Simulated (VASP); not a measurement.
A run of VASP 6.6.1:

File INCAR:

```
SYSTEM = KBr
ALGO = Normal
EDIFF = 1E-6
ENCUT = 500
GGA_COMPAT = .FALSE.
ISIF = 2
ISMEAR = 1
ISYM = 0
LASPH = .TRUE.
LCHARG = .FALSE.
LREAL = .FALSE.
LWAVE = .FALSE.
NBANDS = 15
NELM = 120
PREC = Accurate
SIGMA = 0.025
```

File KPOINTS:

```
k-points
0
G
  6 6 6
  0 0 0
```

File POSCAR:

```
KBr
1.0
    0.0000000000      3.1875533123      3.1875533123
    3.1875533123      0.0000000000      3.1875533123
    3.1875533123      3.1875533123      0.0000000000
K Br
1 1
Direct
    0.0000000000      0.0000000000      0.0000000000
    0.5000000000      0.5000000000      0.5000000000
```

Potentials or basis: VASP PAW LDA potentials, release 64 (K_sv, Br).

Launch:

```console
$ cat potpaw_LDA.64/K_sv/POTCAR potpaw_LDA.64/Br/POTCAR > POTCAR
$ mpirun -np 1 vasp_std > vasp.out
```

Hardware: 1 thread of Intel(R) Xeon(R) Processor (Emerald Rapids) (shared host).

Question: Estimate the wall time of this run.

Answer: Wall time 73 s on 1 thread of Intel(R) Xeon(R) Processor (Emerald Rapids), with other jobs on the host, peak memory 0.24 GiB. Counts: scf iterations 12, k points 112.
